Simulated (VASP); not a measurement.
# Ge3N4 (P6_3/m) in VASP: settings compared

Aim: see how the results for Ge3N4 move with the level of theory and the settings. Levels: r2SCAN, PBE. Tasks: single point.

Program: VASP 6.6.1. These are calculated values, not measurements. Logs are shortened: lines on timing, memory, paths and dates and some standing lists are left out, and cuts for length are marked.

### Step 1. The cell of the first run

Symmetry: P6_3/m, No. 176, hexagonal system. Conventional cell: a = 8.044 Å, b = 8.044 Å, c = 2.988 Å, α = 90.00°, β = 90.00°, γ = 120.00°. Within 2.4 Å of Ge (site symmetry m) lie 4 N at 1.81 to 1.83 Å. N (site symmetry -6) has 3 Ge at 1.82 Å within 2.4 Å. N (site symmetry m) has 3 Ge at 1.81 to 1.83 Å within 2.4 Å.

### Step 2. Single point, r2SCAN (uniaxial z strain -3.0%)

File POSCAR:

```
Ge3N4
1.0
    8.0439274434      0.0000000000      0.0000000000
   -4.0219637217      6.9662455122      0.0000000000
    0.0000000000      0.0000000000      2.9876543884
Ge N
6 8
Direct
    0.8293734269      0.2371454859      0.7500000000
    0.5922279410      0.8293734269      0.2500000000
    0.2371454859      0.4077720590      0.2500000000
    0.7628545141      0.5922279410      0.7500000000
    0.4077720590      0.1706265731      0.7500000000
    0.1706265731      0.7628545141      0.2500000000
    0.6666666667      0.3333333333      0.7500000000
    0.3333333333      0.6666666667      0.2500000000
    0.6696845359      0.9760271458      0.7500000000
    0.6936573902      0.6696845359      0.2500000000
    0.9760271458      0.3063426098      0.2500000000
    0.0239728542      0.6936573902      0.7500000000
    0.3303154641      0.0239728542      0.2500000000
    0.3063426098      0.3303154641      0.7500000000
```

File INCAR.step1:

```
SYSTEM = Ge3N4
PREC = Accurate
ENCUT = 660
ISMEAR = 0
SIGMA = 0.01
LREAL = .FALSE.
LASPH = .TRUE.
NELM = 120
NBANDS = 75
GGA = PE
ALGO = Normal
EDIFF = 1E-5
LWAVE = .TRUE.
LCHARG = .FALSE.
GGA_COMPAT = .FALSE.
KPAR = 4
```

File INCAR.step2:

```
SYSTEM = Ge3N4
PREC = Accurate
ENCUT = 660
EDIFF = 1E-6
ISMEAR = 0
SIGMA = 0.01
LREAL = .FALSE.
LASPH = .TRUE.
NELM = 120
ALGO = Normal
ISIF = 2
LWAVE = .FALSE.
LCHARG = .TRUE.
METAGGA = R2SCAN
LMIXTAU = .TRUE.
LVHAR = .TRUE.
NBANDS = 75
ISTART = 1
GGA_COMPAT = .FALSE.
KPAR = 4
```

File KPOINTS:

```
regular mesh
0
G
  6 6 8
  0 0 0
```

Potentials or basis: VASP PAW PBE potentials, release 64 (Ge_d, N).

Command:

```console
cat potpaw_PBE.64/Ge_d/POTCAR potpaw_PBE.64/N/POTCAR > POTCAR
cp INCAR.step1 INCAR
mpirun -np 4 vasp_std > vasp.out
cp INCAR.step2 INCAR
mpirun -np 4 vasp_std > vasp.out
```

OUTCAR:

```text
SYSTEM = Ge3N4
   PREC = Accurate
   ENCUT = 660
   EDIFF = 1E-6
   ISMEAR = 0
   LREAL = .FALSE.
   LASPH = .TRUE.
   NELM = 120
   ISIF = 2
   METAGGA = R2SCAN
   ISTART = 1

 ion  position               nearest neighbor table
   1  0.829  0.237  0.750-  11 1.81  11 1.81   7 1.82   9 1.83
   2  0.592  0.829  0.250-   9 1.81   9 1.81   8 1.82  10 1.83
   3  0.237  0.408  0.250-  14 1.81  14 1.81   8 1.82  11 1.83
   4  0.763  0.592  0.750-  10 1.81  10 1.81   7 1.82  12 1.83
   5  0.408  0.171  0.750-  13 1.81  13 1.81   7 1.82  14 1.83
   6  0.171  0.763  0.250-  12 1.81  12 1.81   8 1.82  13 1.83
   7  0.667  0.333  0.750-   1 1.82   5 1.82   4 1.82
   8  0.333  0.667  0.250-   6 1.82   2 1.82   3 1.82
   9  0.670  0.976  0.750-   2 1.81   2 1.81   1 1.83
  10  0.694  0.670  0.250-   4 1.81   4 1.81   2 1.83
  11  0.976  0.306  0.250-   1 1.81   1 1.81   3 1.83
  12  0.024  0.694  0.750-   6 1.81   6 1.81   4 1.83
  13  0.330  0.024  0.250-   5 1.81   5 1.81   6 1.83
  14  0.306  0.330  0.750-   3 1.81   3 1.81   5 1.83

  LATTYP: Found a hexagonal cell.
 ALAT       =     8.0439274434
 C/A-ratio  =     0.3714173716

  Lattice vectors:

 A1 = (   8.0439274434,   0.0000000000,   0.0000000000)
 A2 = (  -4.0219637217,   6.9662455122,   0.0000000000)
 A3 = (   0.0000000000,   0.0000000000,   2.9876543884)

Analysis of symmetry for initial positions (statically):
=====================================================================
 Subroutine PRICEL returns:
 Original cell was already a primitive cell.

 Routine SETGRP: Setting up the symmetry group for a
 hexagonal supercell.

 Subroutine GETGRP returns: Found 12 space group operations
 (whereof  6 operations were pure point group operations)
 out of a pool of 24 trial point group operations.

The static configuration has the point symmetry S_6 .
 The point group associated with its full space group is C_6h.

Analysis of symmetry for dynamics (positions and initial velocities):
=====================================================================
 Subroutine PRICEL returns:
 Original cell was already a primitive cell.

 Routine SETGRP: Setting up the symmetry group for a
 hexagonal supercell.

 Subroutine GETGRP returns: Found 12 space group operations
 (whereof  6 operations were pure point group operations)
 out of a pool of 24 trial point group operations.

The dynamic configuration has the point symmetry S_6 .
 The point group associated with its full space group is C_6h.

 Subroutine INISYM returns: Found 12 space group operations
 (whereof  6 operations are pure point group operations),
 and found     1 'primitive' translations

----------------------------------------------------------------------------------------

                                     Primitive cell

  volume of cell :     167.4161

  direct lattice vectors                    reciprocal lattice vectors
     8.043927443  0.000000000  0.000000000     0.124317382  0.071774674  0.000000000
    -4.021963722  6.966245512  0.000000000     0.000000000  0.143549348  0.000000000
     0.000000000  0.000000000  2.987654388     0.000000000  0.000000000  0.334710736

  length of vectors
     8.043927443  8.043927443  2.987654388     0.143549348  0.143549348  0.334710736

  position of ions in fractional coordinates (direct lattice)
     0.829373427  0.237145486  0.750000000
     0.592227941  0.829373427  0.250000000
     0.237145486  0.407772059  0.250000000
     0.762854514  0.592227941  0.750000000
     0.407772059  0.170626573  0.750000000
     0.170626573  0.762854514  0.250000000
     0.666666667  0.333333333  0.750000000
     0.333333333  0.666666667  0.250000000
     0.669684536  0.976027146  0.750000000
     0.693657390  0.669684536  0.250000000
     0.976027146  0.306342610  0.250000000
     0.023972854  0.693657390  0.750000000
     0.330315464  0.023972854  0.250000000
     0.306342610  0.330315464  0.750000000

  ion indices of the primitive-cell ions
   primitive index   ion index
                 1           1
                 2           2
                 3           3
                 4           4
                 5           5
                 6           6
                 7           7
                 8           8
                 9           9
                10          10
                11          11
                12          12
                13          13
                14          14

----------------------------------------------------------------------------------------

 KPOINTS: regular mesh

Automatic generation of k-mesh.
 Grid dimensions read from file:
 generate k-points for:    6    6    8

 Generating k-lattice:

  Cartesian coordinates                     Fractional coordinates (reciprocal lattice)
     0.020719564  0.011962446  0.000000000     0.166666667  0.000000000  0.000000000
     0.000000000  0.023924891  0.000000000     0.000000000  0.166666667  0.000000000
     0.000000000  0.000000000  0.041838842     0.000000000  0.000000000  0.125000000

  Length of vectors
     0.023924891  0.023924891  0.041838842

  Shift w.r.t. Gamma in fractional coordinates (k-lattice)
     0.000000000  0.000000000  0.000000000

 Subroutine IBZKPT returns following result:
 ===========================================

 Found     40 irreducible k-points:

 Following reciprocal coordinates:
            Coordinates               Weight
  0.000000  0.000000  0.000000      1.000000
  0.166667  0.000000  0.000000      6.000000
  0.333333 -0.000000  0.000000      6.000000
  0.500000  0.000000  0.000000      3.000000
  0.166667  0.166667  0.000000      6.000000
  0.333333  0.166667  0.000000      6.000000
[... 16 lines left out ...]
 -0.333333  0.500000 -0.250000     12.000000
  0.333333  0.333333  0.250000      4.000000
 [... further k-points ...]
   k-points           NKPTS =     40   k-points in BZ     NKDIM =     40   number of bands    NBANDS=     75
   number of dos      NEDOS =    301   number of ions     NIONS =     14
   total plane-waves  NPLWV = 137200
   dimension x,y,z NGX =    70 NGY =   70 NGZ =   28
   dimension x,y,z NGXF=   140 NGYF=  140 NGZF=   56
   ions per type =               6   8
   NGX,Y,Z   is equivalent  to a cutoff of  14.47, 14.47, 15.58 a.u.
   NGXF,Y,Z  is equivalent  to a cutoff of  28.93, 28.93, 31.16 a.u.
 SYSTEM =  Ge3N4
   PREC   = accura    normal or accurate (medium, high low for compatibility)
   ISTART =      1    job   : 0-new  1-cont  2-samecut
   ICHARG =      0    charge: 1-file 2-atom 10-const
   ISPIN  =      1    spin polarized calculation?
   LNONCOLLINEAR =      F non collinear calculations
   LSORBIT =      F    spin-orbit coupling
   LASPH  =      T    aspherical Exc in radial PAW
   ENCUT  =  660.0 eV  48.51 Ry    6.96 a.u.  16.85 16.85  6.26*2*pi/ulx,y,z
   NELM   =    120;   NELMIN=  2; NELMDL=  0     # of ELM steps
   EDIFF  = 0.1E-05   stopping-criterion for ELM
   LREAL  =      F    real-space projection
   EDIFFG = 0.1E-04   stopping-criterion for IOM
   NSW    =      0    number of steps for IOM
   IBRION =     -1    ionic relax: 0-MD 1-quasi-New 2-CG
   NFREE  =      0    steps in history (QN), initial steepest desc. (CG)
   ISIF   =      2    stress and relaxation
   ISYM   =      2    0-nonsym 1-usesym 2-fastsym
   POTIM  = 0.5000    time-step for ionic-motion
   TEBEG  =    0.0;   TEEND  =   0.0 temperature during run
   PSTRESS=    0.0 pullay stress
   NELECT =     124.0000    total number of electrons
   NUPDOWN=      -1.0000    fix difference up-down
   EMIN   =  10.00;   EMAX   =-10.00  energy-range for DOS
   EFERMI =   0.00;   METHOD = LEGACY
   ISMEAR =     0;   SIGMA  =   0.01  broadening in eV -4-tet -1-fermi 0-gaus
   EFERMI_NEDOS =   21; number of points for ismear=-14 and -15
   IALGO  =     38    algorithm
   IMIX   =      4    mixing-type and parameters
     AMIX     =   0.40;   BMIX     =  1.00
     AMIX_MAG =   1.60;   BMIX_MAG =  1.00
  volume/ion in A,a.u.               =      11.96        80.70
  Fermi-wavevector in a.u.,A,eV,Ry     =   1.481209  2.799079 29.850906  2.193980
  Thomas-Fermi vector in A             =   2.595147
   LORBIT       =      0    0 simple, 1 ext, 2 COOP (PROOUT), +10 PAW based schemes
   METAGGA = R2SCAN    functional components
   LHFCALC =     F    Hartree Fock is set to
   AEXX    =    0.0000 exact exchange contribution
   IVDW    =     0    specifies the selected vdW correction
   LEPSILON=     F    determine dielectric tensor
   LRPA    =     F    only Hartree local field effects (RPA)
 non-spin polarized calculation
 Gauss-broadening in eV      SIGMA  =   0.01
  energy-cutoff  :      660.00
  volume of cell :      167.42
 maximum number of plane-waves:      6477
 NGX is ok and might be reduce to    70

 number of electron     123.9999999 magnetization

 Free energy of the ion-electron system (eV)
  ---------------------------------------------------
  ext. energy  EPLUGINS =         0.00000000
  ---------------------------------------------------
  free energy    TOTEN  =      -158.69803253 eV

  energy without entropy =     -158.69803253  energy(sigma->0) =     -158.69803253

 E-fermi :   5.2908     XC(G=0): -11.9320

 val. band max:        5.2314646058   @ k =   0.0000   0.0000   0.0000
 cond. band min:       8.0665564452   @ k =   0.0000   0.0000   0.0000
 fundamental gap:      2.8350918395
 Fermi energy:         5.2907634468

 k-point     1 :       0.0000    0.0000    0.0000
  band No.  band energies     occupation
      1     -20.0251      2.00000
      2     -19.9905      2.00000
      3     -19.9905      2.00000
      4     -19.9809      2.00000
      5     -19.9406      2.00000
      6     -19.9406      2.00000
[... 66 lines left out ...]
     73      13.8045      0.00000
     74      14.2369      0.00000
[... 1769 lines left out ...]
     73      13.6604      0.00000
     74      13.6611      0.00000

 [... further k-points ...]

 [bands above 74 left out]

------------------------ aborting loop because EDIFF is reached ----------------------------------------

  FORCE on cell =-STRESS in cart. coord.  units (eV):
  Direction    XX          YY          ZZ          XY          YZ          ZX
  --------------------------------------------------------------------------------------
  -------------------------------------------------------------------------------------
  Total        3.9919771      3.9919771     15.7518516     -0.0000189      0.0000000      0.0000000
  in kB       38.2033415     38.2033415    150.7456944     -0.0001806      0.0000000      0.0000000
  external PRESSURE =      75.7174591 kB  Pullay stress =       0.0000000 kB

 VOLUME and BASIS-vectors are now :
 -----------------------------------------------------------------------------
  energy-cutoff  :      660.00
  volume of cell :      167.42
      direct lattice vectors                 reciprocal lattice vectors
     8.043927443  0.000000000  0.000000000     0.124317382  0.071774674  0.000000000
    -4.021963722  6.966245512  0.000000000     0.000000000  0.143549348  0.000000000
     0.000000000  0.000000000  2.987654388     0.000000000  0.000000000  0.334710736

 POSITION                                       TOTAL-FORCE (eV/Angst)
 -----------------------------------------------------------------------------------
      5.71763      1.65201      2.24074        -0.002225     -0.003193     -0.000000
      1.42813      5.77762      0.74691         0.001652     -0.003523      0.000000
      0.26754      2.84064      0.74691        -0.003878      0.000331      0.000000
      3.75443      4.12561      2.24074         0.003878     -0.000331     -0.000000
      2.59383      1.18863      2.24074        -0.001652      0.003523     -0.000000
     -1.69567      5.31423      0.74691         0.002225      0.003193     -0.000000
      4.02196      2.32208      2.24074        -0.000000      0.000000     -0.000000
     -0.00000      4.64416      0.74691        -0.000000      0.000000      0.000000
      1.46135      6.79924      2.24074        -0.000742      0.013214     -0.000000
      2.88628      4.66519      0.74691        -0.011814      0.005964     -0.000000
      6.61899      2.13406      0.74691         0.011072      0.007250      0.000000
     -2.59703      4.83219      2.24074        -0.011072     -0.007250      0.000000
      2.56062      0.16700      0.74691         0.000742     -0.013214      0.000000
      1.13568      2.30106      2.24074         0.011814     -0.005964      0.000000
 -----------------------------------------------------------------------------------
    total drift:                               -0.000000      0.000000      0.000000

  FREE ENERGIE OF THE ION-ELECTRON SYSTEM (eV)
  ---------------------------------------------------
  free  energy   TOTEN  =      -158.6980325337 eV

  energy  without entropy=     -158.6980325337  energy(sigma->0) =     -158.69803253
```

It took 14 min on 4 MPI ranks of AMD EPYC 7R13 (Zen 3), shared host; peak memory 0.71 GiB.

Results:

| Item | Value |
| --- | --- |
| Free energy | -158.6980 eV |
| Pressure | 7.6 GPa |
| Largest force | 0.013 eV/Å |
| Band gap on the k mesh | 2.84 eV |

Forces on the atoms (eV/Å):
```
Ge  -0.002 -0.003  0.000
Ge   0.002 -0.004  0.000
Ge  -0.004  0.000  0.000
Ge   0.004  0.000  0.000
Ge  -0.002  0.004  0.000
Ge   0.002  0.003  0.000
N    0.000  0.000  0.000
N    0.000  0.000  0.000
N   -0.001  0.013  0.000
N   -0.012  0.006  0.000
N    0.011  0.007  0.000
N   -0.011 -0.007  0.000
N    0.001 -0.013  0.000
N    0.012 -0.006  0.000
```

Stress tensor (GPa, compression positive):
```
 3.82  0.00  0.00
 0.00  3.82  0.00
 0.00  0.00 15.07
```

Caveat: the cell differs from its parent crystal (uniaxial z strain -3.0%); the stress differs along the axes, from 4 to 15 GPa; the PAW data sets were made with another functional, which shifts forces and pressure a little. A k mesh can miss the band edges.

### Step 3. Single point, PBE (uniaxial z strain -3.0%)

File INCAR:

```
SYSTEM = Ge3N4
ALGO     = Normal         ! electronic algorithm
EDIFF    = 1E-6           ! SCF threshold, eV
ENCUT    = 600            ! plane-wave cutoff, eV
GGA      = PE             ! functional
GGA_COMPAT= .FALSE.      
ISIF     = 2              ! what is computed and relaxed
ISMEAR   = -1             ! smearing method
LASPH    = .TRUE.         ! aspherical terms in the spheres
LCHARG   = .TRUE.         ! write CHGCAR
LELF     = .TRUE.         ! ELF
LREAL    = .FALSE.        ! projectors in reciprocal space
LVHAR    = .TRUE.       
LWAVE    = .FALSE.        ! write WAVECAR
NBANDS   = 75             ! bands
NELM     = 120            ! most SCF steps
PREC     = Accurate       ! precision mode
SIGMA    = 0.02           ! smearing width, eV
```

File KPOINTS:

```
k-points
0
G
  6 6 8
  0 0 0
```

POSCAR is that of step 2.

Potentials or basis: VASP PAW PBE potentials, release 64 (Ge_d, N).

Command:

```console
cat potpaw_PBE.64/Ge_d/POTCAR potpaw_PBE.64/N/POTCAR > POTCAR
mpirun -np 1 vasp_std > vasp.out
```

It took 22 min on 1 thread of Oxide Virtual Turin-like, shared host; peak memory 0.53 GiB.

Results (log left out):

| Property | Result |
| --- | --- |
| Free energy | -93.7831 eV |
| Pressure | 12.5 GPa |
| Largest force | 0.060 eV/Å |
| Band gap on the k mesh | 2.39 eV |

Forces in eV/Å, atoms in the order of the input:
```
Ge   0.032  0.023  0.000
Ge  -0.004  0.039  0.000
Ge   0.036 -0.016  0.000
Ge  -0.036  0.016  0.000
Ge   0.004 -0.039  0.000
Ge  -0.032 -0.023  0.000
N    0.000  0.000  0.000
N    0.000  0.000  0.000
N   -0.008  0.059  0.000
N   -0.055  0.023  0.000
N    0.048  0.036  0.000
N   -0.048 -0.036  0.000
N    0.008 -0.059  0.000
N    0.055 -0.023  0.000
```

Stress tensor (GPa, compression positive):
```
 8.81  0.00  0.00
 0.00  8.81  0.00
 0.00  0.00 19.88
```

Levels at points of the mesh, in eV from the valence-band top:
| k point | band 60 | band 61 | band 62 | band 63 | band 64 | band 65 |
| --- | --- | --- | --- | --- | --- | --- |
| (0.00, 0.00, 0.00) | -0.63 | -0.23 | 0.00 | 2.39 | 3.79 | 3.79 |
| (0.50, 0.00, 0.00) | -0.70 | -0.12 | -0.05 | 3.52 | 3.83 | 4.41 |
| (0.00, 0.00, 0.50) | -1.39 | -1.39 | -1.39 | 4.19 | 4.19 | 4.19 |
| (0.50, 0.00, 0.50) | -1.32 | -1.08 | -1.08 | 3.78 | 3.78 | 4.98 |

Caveat: the cell differs from its parent crystal (uniaxial z strain -3.0%); the stress differs along the axes, from 9 to 20 GPa.
